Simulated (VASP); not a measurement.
# BaH2 (P-6m2) in VASP: a series of runs

Runs on BaH2. Level: PBE. Tasks: relaxation of cell and atoms, single point.

All numbers are computed with VASP 6.6.1; they aren't measurements. Logs are shortened: lines on timing, memory, paths and dates and some standing lists are left out, and cuts for length are marked.

## (1) The cell of the first run

It takes space group P-6m2 (No. 187, hexagonal). The conventional cell has a = 4.197 Å, b = 4.197 Å, c = 4.003 Å, α = 90.00°, β = 90.00°, γ = 120.00°. Within 3.2 Å of Ba (site symmetry -6m2) lie 9 H at 2.42 to 3.14 Å. H (site symmetry -6m2) has 6 Ba at 3.14 Å and 14 H at 3.14 to 4.20 Å within 4.2 Å. H (site symmetry -6m2) has 3 Ba at 2.42 Å and 6 H at 3.14 Å within 3.2 Å.

The cell was generated, and may not be a known phase.

## (2) Relaxation of cell and atoms, PBE

The input, INCAR:

```
PREC = Accurate
ENCUT = 500
EDIFF = 1E-7
ISMEAR = 0
SIGMA = 0.02
LREAL = F
LASPH = T
NELM = 120
ALGO = Normal
ISIF = 3
LWAVE = F
LCHARG = F
GGA = PE
IBRION = 2
NSW = 100
EDIFFG = -0.01
GGA_COMPAT = F
NELMIN = 4
```

The input, KPOINTS:

```
regular mesh
0
Gamma
  6 6 8
```

The input, POSCAR:

```
BaH2
1.0
    4.1971013712      0.0000000000      0.0000000000
   -2.0985506856      3.6347964097      0.0000000000
    0.0000000000      0.0000000000      4.0030656436
Ba H
1 2
Direct
    0.3333333333      0.6666666667      0.5000000000
    0.6666666667      0.3333333333      0.0000000000
    0.0000000000      0.0000000000      0.5000000000
```

Potentials or basis: VASP PAW PBE potentials, release 64 (Ba_sv, H).

The run is started by

```
> cat potpaw_PBE.64/Ba_sv/POTCAR potpaw_PBE.64/H/POTCAR > POTCAR
> mpirun -np 1 vasp_std > vasp.out
```

OUTCAR:

```text
PREC = Accurate
   ENCUT = 500
   EDIFF = 1E-7
   ISMEAR = 0
   LREAL = F
   LASPH = T
   NELM = 120
   ISIF = 3
   GGA = PE
   IBRION = 2
   NSW = 100
   EDIFFG = -0.01
   NELMIN = 4

 ion  position               nearest neighbor table
   1  0.333  0.667  0.500-   3 2.42   3 2.42   3 2.42
   2  0.667  0.333  0.000-
   3  0.000  0.000  0.500-   1 2.42   1 2.42   1 2.42

  LATTYP: Found a hexagonal cell.
 ALAT       =     4.1971013712
 C/A-ratio  =     0.9537691110

  Lattice vectors:

 A1 = (   4.1971013712,   0.0000000000,   0.0000000000)
 A2 = (  -2.0985506856,   3.6347964097,   0.0000000000)
 A3 = (   0.0000000000,   0.0000000000,   4.0030656436)

Analysis of symmetry for initial positions (statically):
=====================================================================
 Subroutine PRICEL returns:
 Original cell was already a primitive cell.

 Routine SETGRP: Setting up the symmetry group for a
 hexagonal supercell.

 Subroutine GETGRP returns: Found 12 space group operations
 (whereof 12 operations were pure point group operations)
 out of a pool of 24 trial point group operations.

The static configuration has the point symmetry D_3h.

Analysis of symmetry for dynamics (positions and initial velocities):
=====================================================================
 Subroutine PRICEL returns:
 Original cell was already a primitive cell.

 Routine SETGRP: Setting up the symmetry group for a
 hexagonal supercell.

 Subroutine GETGRP returns: Found 12 space group operations
 (whereof 12 operations were pure point group operations)
 out of a pool of 24 trial point group operations.

The dynamic configuration has the point symmetry D_3h.

 Subroutine INISYM returns: Found 12 space group operations
 (whereof 12 operations are pure point group operations),
 and found     1 'primitive' translations

----------------------------------------------------------------------------------------

                                     Primitive cell

  volume of cell :      61.0692

  direct lattice vectors                    reciprocal lattice vectors
     4.197101371  0.000000000  0.000000000     0.238259673  0.137559286  0.000000000
    -2.098550686  3.634796410  0.000000000     0.000000000  0.275118573  0.000000000
     0.000000000  0.000000000  4.003065644     0.000000000  0.000000000  0.249808544

  length of vectors
     4.197101371  4.197101371  4.003065644     0.275118573  0.275118573  0.249808544

  position of ions in fractional coordinates (direct lattice)
     0.333333333  0.666666667  0.500000000
     0.666666667  0.333333333  0.000000000
     0.000000000  0.000000000  0.500000000

  ion indices of the primitive-cell ions
   primitive index   ion index
                 1           1
                 2           2
                 3           3

----------------------------------------------------------------------------------------

 KPOINTS: regular mesh

Automatic generation of k-mesh.
 Grid dimensions read from file:
 generate k-points for:    6    6    8

 Generating k-lattice:

  Cartesian coordinates                     Fractional coordinates (reciprocal lattice)
     0.039709945  0.022926548  0.000000000     0.166666667  0.000000000  0.000000000
     0.000000000  0.045853095  0.000000000     0.000000000  0.166666667  0.000000000
     0.000000000  0.000000000  0.031226068     0.000000000  0.000000000  0.125000000

  Length of vectors
     0.045853095  0.045853095  0.031226068

  Shift w.r.t. Gamma in fractional coordinates (k-lattice)
     0.000000000  0.000000000  0.000000000

 Subroutine IBZKPT returns following result:
 ===========================================

 Found     35 irreducible k-points:

 Following reciprocal coordinates:
            Coordinates               Weight
  0.000000  0.000000  0.000000      1.000000
  0.166667 -0.000000  0.000000      6.000000
  0.333333 -0.000000  0.000000      6.000000
  0.500000 -0.000000  0.000000      3.000000
  0.166667  0.166667  0.000000      6.000000
  0.333333  0.166667  0.000000     12.000000
[... 16 lines left out ...]
  0.166667 -0.000000  0.375000     12.000000
  0.333333 -0.000000  0.375000     12.000000
 [... further k-points ...]
   k-points           NKPTS =     35   k-points in BZ     NKDIM =     35   number of bands    NBANDS=     10
   number of dos      NEDOS =    301   number of ions     NIONS =      3
   total plane-waves  NPLWV =  30720
   dimension x,y,z NGX =    32 NGY =   32 NGZ =   30
   dimension x,y,z NGXF=    64 NGYF=   64 NGZF=   60
   ions per type =               1   2
   NGX,Y,Z   is equivalent  to a cutoff of  12.68, 12.68, 12.46 a.u.
   NGXF,Y,Z  is equivalent  to a cutoff of  25.35, 25.35, 24.92 a.u.
 SYSTEM =  unknown system
   PREC   = accura    normal or accurate (medium, high low for compatibility)
   ISTART =      0    job   : 0-new  1-cont  2-samecut
   ICHARG =      2    charge: 1-file 2-atom 10-const
   ISPIN  =      1    spin polarized calculation?
   LNONCOLLINEAR =      F non collinear calculations
   LSORBIT =      F    spin-orbit coupling
   LASPH  =      T    aspherical Exc in radial PAW
   ENCUT  =  500.0 eV  36.75 Ry    6.06 a.u.   7.65  7.65  7.30*2*pi/ulx,y,z
   NELM   =    120;   NELMIN=  4; NELMDL= -5     # of ELM steps
   EDIFF  = 0.1E-06   stopping-criterion for ELM
   LREAL  =      F    real-space projection
   EDIFFG = -.1E-01   stopping-criterion for IOM
   NSW    =    100    number of steps for IOM
   IBRION =      2    ionic relax: 0-MD 1-quasi-New 2-CG
   NFREE  =      1    steps in history (QN), initial steepest desc. (CG)
   ISIF   =      3    stress and relaxation
   ISYM   =      2    0-nonsym 1-usesym 2-fastsym
   POTIM  = 0.5000    time-step for ionic-motion
   TEBEG  =    0.0;   TEEND  =   0.0 temperature during run
   PSTRESS=    0.0 pullay stress
   NELECT =      12.0000    total number of electrons
   NUPDOWN=      -1.0000    fix difference up-down
   EMIN   =  10.00;   EMAX   =-10.00  energy-range for DOS
   EFERMI =   0.00;   METHOD = LEGACY
   ISMEAR =     0;   SIGMA  =   0.02  broadening in eV -4-tet -1-fermi 0-gaus
   EFERMI_NEDOS =   21; number of points for ismear=-14 and -15
   IALGO  =     38    algorithm
   IMIX   =      4    mixing-type and parameters
     AMIX     =   0.40;   BMIX     =  1.00
     AMIX_MAG =   1.60;   BMIX_MAG =  1.00
  volume/ion in A,a.u.               =      20.36       137.37
  Fermi-wavevector in a.u.,A,eV,Ry     =   0.951761  1.798567 12.324819  0.905849
  Thomas-Fermi vector in A             =   2.080261
   LORBIT       =      0    0 simple, 1 ext, 2 COOP (PROOUT), +10 PAW based schemes
   GGA     = PE    functional components
   LHFCALC =     F    Hartree Fock is set to
   AEXX    =    0.0000 exact exchange contribution
   IVDW    =     0    specifies the selected vdW correction
   LEPSILON=     F    determine dielectric tensor
   LRPA    =     F    only Hartree local field effects (RPA)
 conjugate gradient relaxation of ions
 non-spin polarized calculation
 Gauss-broadening in eV      SIGMA  =   0.02
  energy-cutoff  :      500.00
  volume of cell :       61.07
 maximum number of plane-waves:      1569
 NGX is ok and might be reduce to    32
   NGX = 15   NGY = 15   NGZ = 15

--------------------------------------- Ionic step        1  -------------------------------------------

 number of electron      11.9999999 magnetization

 Free energy of the ion-electron system (eV)
  ---------------------------------------------------
  ext. energy  EPLUGINS =         0.00000000
  ---------------------------------------------------
  free energy    TOTEN  =        -9.59715138 eV

  energy without entropy =       -9.59715138  energy(sigma->0) =       -9.59715138

------------------------ aborting loop because EDIFF is reached ----------------------------------------

  FORCE on cell =-STRESS in cart. coord.  units (eV):
  Direction    XX          YY          ZZ          XY          YZ          ZX
  --------------------------------------------------------------------------------------
  -------------------------------------------------------------------------------------
  Total        0.2220107      0.2220107     -0.0719931      0.0000000      0.0000000      0.0000000
  in kB        5.8245489      5.8245489     -1.8887705      0.0000000      0.0000000      0.0000000
  external PRESSURE =       3.2534424 kB  Pullay stress =       0.0000000 kB
[... 133 lines left out ...]
  energy  without entropy=       -9.5984842596  energy(sigma->0) =       -9.59848426

--------------------------------------- Ionic step        5  -------------------------------------------

 number of electron      11.9999999 magnetization

 Free energy of the ion-electron system (eV)
  ---------------------------------------------------
  ext. energy  EPLUGINS =         0.00000000
  ---------------------------------------------------
  free energy    TOTEN  =        -9.59849994 eV

  energy without entropy =       -9.59849994  energy(sigma->0) =       -9.59849994

 E-fermi :  -0.2719     XC(G=0):  -7.8849

 val. band max:       -0.4564870147   @ k =   0.0000   0.0000   0.1250
 cond. band min:       1.9276931476   @ k =   0.3333   0.3333   0.5000
 fundamental gap:      2.3841801623
 Fermi energy:        -0.2718862396

 k-point     1 :       0.0000    0.0000    0.0000
  band No.  band energies     occupation
      1     -26.8113      2.00000
      2     -11.8684      2.00000
      3     -11.6386      2.00000
      4     -11.6386      2.00000
      5      -3.3770      2.00000
      6      -0.4754      2.00000
      7       3.6435      0.00000
      8       3.7307      0.00000
      9       3.7307      0.00000
     10       7.0305      0.00000
[... 287 lines left out ...]
 k-point    24 :       0.3333   -0.0000    0.3750
  band No.  band energies     occupation
      1     -26.7194      2.00000
      2     -12.3664      2.00000
      3     -12.1273      2.00000
      4     -11.6900      2.00000
      5      -1.5084      2.00000
      6      -1.0707      2.00000
      7       3.2800      0.00000
      8       4.1970      0.00000
      9       4.4073      0.00000
     10       6.1669      0.00000

 [... further k-points ...]

------------------------ aborting loop because EDIFF is reached ----------------------------------------

  FORCE on cell =-STRESS in cart. coord.  units (eV):
  Direction    XX          YY          ZZ          XY          YZ          ZX
  --------------------------------------------------------------------------------------
  -------------------------------------------------------------------------------------
  Total       -0.0072679     -0.0072679     -0.0209097      0.0000000      0.0000000      0.0000000
  in kB       -0.1889640     -0.1889640     -0.5436491      0.0000000      0.0000000      0.0000000
  external PRESSURE =      -0.3071923 kB  Pullay stress =       0.0000000 kB
[... 18 lines left out ...]
  FREE ENERGIE OF THE ION-ELECTRON SYSTEM (eV)
  ---------------------------------------------------
  free  energy   TOTEN  =        -9.5984999432 eV

  energy  without entropy=       -9.5984999432  energy(sigma->0) =       -9.59849994

 reached required accuracy - stopping structural energy minimisation
```

Wall time 82 s (1 thread of Intel Xeon 8481C, shared host); peak memory 0.19 GiB.

Results:

* Free energy: -9.5985 eV
* Relaxed volume: 20.54 Å³/atom
* Relaxed cell: a = 4.221 Å, b = 4.221 Å, c = 3.993 Å, α = 90.00°, β = 90.00°, γ = 120.00°
* Space group after relaxing (to 0.1 Å): P-6m2 (No. 187)
* Energy gained by relaxing: 0.4 meV/atom
* Ionic steps: 5
* Pressure after relaxing: 0.0 GPa
* Band gap on the k mesh: 2.38 eV (least direct gap 2.61 eV)

The path:
| step | energy change (eV) | largest force (eV/Å) | pressure (GPa) | volume (Å³) |
| --- | --- | --- | --- | --- |
| 1 | 0.0000 | 0.0000 | 0.33 | 61.07 |
| 2 | -0.0011 | 0.0000 | 0.10 | 61.43 |
| 3 | -0.0013 | 0.0000 | -0.03 | 61.65 |
| 4 | -0.0013 | 0.0000 | -0.04 | 61.67 |
| 5 | -0.0013 | 0.0000 | -0.03 | 61.62 |

Final structure:
```cif
data_structure
_symmetry_space_group_name_H-M 'P 1'
_symmetry_Int_Tables_number 1
_cell_length_a 4.2213
_cell_length_b 4.2213
_cell_length_c 3.9931
_cell_angle_alpha 90.000
_cell_angle_beta 90.000
_cell_angle_gamma 120.000
_cell_volume 61.62
loop_
_atom_site_label
_atom_site_type_symbol
_atom_site_fract_x
_atom_site_fract_y
_atom_site_fract_z
_atom_site_occupancy
Ba1 Ba 0.33333 0.66667 0.50000 1
H1 H 0.66667 0.33333 0.00000 1
H2 H 0.00000 0.00000 0.50000 1
```

Levels at points of the mesh, in eV from the valence-band top:
| k point | band 3 | band 4 | band 5 | band 6 | band 7 | band 8 | band 9 | band 10 |
| --- | --- | --- | --- | --- | --- | --- | --- | --- |
| (0.00, 0.00, 0.00) | -11.18 | -11.18 | -2.92 | -0.02 | 4.10 | 4.19 | 4.19 | 7.49 |
| (0.50, 0.00, 0.00) | -11.34 | -11.33 | -1.29 | -0.32 | 2.85 | 5.07 | 6.78 | 6.99 |
| (0.00, 0.00, 0.50) | -11.12 | -11.12 | -1.63 | -0.50 | 4.75 | 4.75 | 5.39 | 5.39 |
| (0.50, 0.00, 0.50) | -11.82 | -11.26 | -1.02 | -0.61 | 3.87 | 4.47 | 4.59 | 7.93 |

Caveat: spin-orbit coupling is left out, which moves the levels of the heavy elements.

## (3) Single point, PBE

The input, INCAR:

```
SYSTEM = BaH2
ALGO = Normal
EDIFF = 1E-6
ENCUT = 500
GGA = PE
GGA_COMPAT = .False.
ISIF = 2
ISMEAR = 0
LASPH = .True.
LCHARG = .True.
LELF = .True.
LREAL = .False.
LVHAR = .True.
LWAVE = .False.
NBANDS = 21
NELM = 120
PREC = Accurate
SIGMA = 0.1
```

The input, KPOINTS:

```
k-points
0
Gamma
  6 6 2
  0 0 0
```

The input, POSCAR:

```
BaH2
1.0
    4.1989815011      0.0000000000      0.0000000000
   -2.0994907506      3.6364246500      0.0000000000
    0.0000000000      0.0000000000      7.9347552366
Ba H
2 4
Direct
    0.3333333333      0.6666666667      0.2500000000
    0.3333333333      0.6666666667      0.7500000000
    0.6666666667      0.3333333333      0.0000000000
    0.6666666667      0.3333333333      0.5000000000
    0.0000000000      0.0000000000      0.2500000000
    0.0000000000      0.0000000000      0.7500000000
```

Potentials or basis: VASP PAW PBE potentials, release 64 (Ba_sv, H).

The run is started by

```
> cat potpaw_PBE.64/Ba_sv/POTCAR potpaw_PBE.64/H/POTCAR > POTCAR
> mpirun -np 1 vasp_std > vasp.out
```

Run time: 38 s. Hardware: 1 thread of Intel Xeon 8481C, shared host; peak memory 0.24 GiB.

It converged, with:

```
Free energy            : -19.1942 eV
Pressure               : 0.4 GPa
Band gap on the k mesh : 2.39 eV
```

Stress tensor (GPa, compression positive):
```
0.52 0.00 0.00
0.00 0.52 0.00
0.00 0.00 0.19
```

Levels at points of the mesh, in eV from the valence-band top:
| k point | band 10 | band 11 | band 12 | band 13 | band 14 | band 15 |
| --- | --- | --- | --- | --- | --- | --- |
| (0.00, 0.00, 0.00) | -1.61 | -0.47 | 0.00 | 4.15 | 4.23 | 4.23 |
| (0.50, 0.00, 0.00) | -1.02 | -0.58 | -0.27 | 2.89 | 3.92 | 4.51 |
| (0.00, 0.00, 0.50) | -2.38 | -0.02 | -0.02 | 4.50 | 4.50 | 4.50 |
| (0.50, 0.00, 0.50) | -1.07 | -0.51 | -0.51 | 3.80 | 3.80 | 4.75 |

Caveat: spin-orbit coupling is left out, which moves the levels of the heavy elements. A k mesh can miss the band edges.
